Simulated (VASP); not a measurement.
Write the native input for VASP 6.6.1 that does the following.

```
Task                   : single point
Functional             : PBE
Potentials or basis    : VASP PAW PBE potentials, release 64 (Bi_d, S)
Cutoff                 : 500 eV
k mesh                 : 4 × 4 × 4
Occupations            : gaussian, width 0.1 eV
Spin                   : no spin polarisation
Dipole correction      : no
Further INCAR settings : ALGO = Normal; EDIFF = 1e-06; NBANDS = 36
```

The structure of BiS2 lies in POSCAR:

```
BiS2
1.0
    6.1951451964      0.0000000000      0.0000000000
    0.0000000000      6.1951451964      0.0000000000
    0.0000000000      0.0000000000      4.3831557783
Bi S
2 4
Direct
    0.0000000000      0.0000000000      0.0000000000
    0.5000000000      0.5000000000      0.5000000000
    0.3112841942      0.3112841942      0.0000000000
    0.6887158058      0.6887158058      0.0000000000
    0.1887158058      0.8112841942      0.5000000000
    0.8112841942      0.1887158058      0.5000000000
```

One way to write it, as run:

INCAR

```
  PREC = Accurate
  ENCUT = 500
  EDIFF = 1E-6
  ISMEAR = 0
  SIGMA = 0.1
  LREAL = False
  LASPH = True
  NELM = 120
  ALGO = Normal
  ISIF = 2
  LWAVE = False
  LCHARG = False
  GGA = PE
  NBANDS = 36
  GGA_COMPAT = False
```

KPOINTS

```
Automatic mesh
0
Gamma
  4 4 4
```

Potentials or basis: VASP PAW PBE potentials, release 64 (Bi_d, S).

Command:

```bash
$ cat potpaw_PBE.64/Bi_d/POTCAR potpaw_PBE.64/S/POTCAR > POTCAR
$ mpirun -np 1 vasp_std > vasp.out
```

It gave:

```json
{"Pressure": "-0.1 GPa", "Largest force": "0.005 eV/Å", "Band gap on the k mesh": "zero (band 27 reaches 4.10 eV, above the bottom of band 28 at 2.89 eV)"}
```

Caveat: spin-orbit coupling is left out, which moves the levels of the heavy elements.

Run time: 43 s on 1 thread of Intel(R) Xeon(R) 6975P-C (Granite Rapids), on a shared host, peak memory 0.29 GiB.
